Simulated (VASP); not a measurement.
Crystal: Se.

```xyz
3
Lattice="4.2330 0.0000 0.0000 -0.0141 4.9971 0.0000 -0.2573 -0.5828 5.6982" Properties=species:S:1:pos:R:3 pbc="T T T"
Se    3.8375    2.8507    3.4197
Se    3.8667    1.2344    5.1548
Se    2.3885    4.5399    4.3010
```

The cell was generated, and may not be a known phase.

| Quantity | Value |
| --- | --- |
| Program | VASP 6.6.1 |
| Task | relaxation of cell and atoms |
| Functional | PBE |
| Potentials or basis | VASP PAW PBE potentials, release 64 (Se) |
| Cutoff | 500 eV |
| k mesh | 6 × 6 × 6 |
| Occupations | gaussian, width 0.02 eV |
| Spin | no spin polarisation |

At the start: pressure 0.0 GPa; volume 40.18 Å³/atom.

Question: How do energy, volume and symmetry change on relaxing?

Answer: Over 83 steps the energy falls by 4.4 meV/atom and the volume is 36.54 Å³/atom (-9.0 %); space group P1 (No. 1, to 0.1 Å) before and after.

Step by step:
| step | energy change (eV) | largest force (eV/Å) | pressure (GPa) | volume (Å³) |
| --- | --- | --- | --- | --- |
| 1 | 0.0000 | 0.0264 | 0.04 | 120.53 |
| 4 | -0.0002 | 0.0214 | -0.01 | 120.66 |
| 7 | -0.0003 | 0.0195 | 0.01 | 120.64 |
| 10 | -0.0006 | 0.0300 | 0.00 | 120.84 |
| 13 | -0.0007 | 0.0350 | -0.02 | 121.19 |
| 16 | -0.0009 | 0.0611 | 0.14 | 121.12 |
| 19 | -0.0011 | 0.0245 | -0.02 | 121.44 |
| 22 | -0.0014 | 0.0461 | 0.02 | 121.63 |
| 25 | -0.0017 | 0.0341 | -0.01 | 121.95 |
| 28 | -0.0022 | 0.0517 | -0.03 | 122.56 |
| 31 | -0.0033 | 0.0810 | 0.06 | 122.58 |
| 34 | -0.0041 | 0.0383 | -0.11 | 123.01 |
| 37 | -0.0044 | 0.0361 | -0.01 | 122.70 |
| 40 | -0.0048 | 0.0999 | 0.14 | 121.41 |
| 43 | -0.0053 | 0.0540 | 0.04 | 121.71 |
| 46 | -0.0058 | 0.0665 | -0.11 | 121.18 |
| 49 | -0.0067 | 0.0689 | -0.09 | 119.96 |
| 52 | -0.0069 | 0.2128 | 0.43 | 115.11 |
| 55 | -0.0085 | 0.1258 | 0.18 | 116.30 |
| 58 | -0.0092 | 0.0815 | 0.08 | 114.17 |
| 61 | -0.0097 | 0.0326 | -0.10 | 114.30 |
| 64 | -0.0098 | 0.0679 | 0.11 | 113.40 |
| 67 | -0.0103 | 0.0249 | -0.06 | 113.65 |
| 70 | -0.0111 | 0.0434 | 0.00 | 112.15 |
| 73 | -0.0121 | 0.0597 | -0.02 | 111.30 |
| 76 | -0.0127 | 0.0245 | 0.01 | 110.11 |
| 79 | -0.0130 | 0.0110 | 0.02 | 109.65 |
| 82 | -0.0131 | 0.0155 | 0.02 | 109.61 |
| 83 | -0.0131 | 0.0046 | -0.01 | 109.63 |

Final structure:
```
Se
1.0
     4.19775   -0.03203   -0.40177
    -0.04251    4.94542   -0.73560
    -0.82676   -1.48776    5.58395
Se
3
Direct
  0.90367 0.58230 0.58600
  0.01263 0.41084 0.92075
  0.61201 0.99639 0.75280
```

Cost: the PBE cell relaxation behind this (3 atoms in its input) took 29 min of wall time on 4 MPI ranks of Intel Xeon Platinum 8259CL (Skylake/Cascade Lake). Command: `mpirun -np 4 vasp_std > vasp.out`. The host was shared with other jobs, which can slow a run.
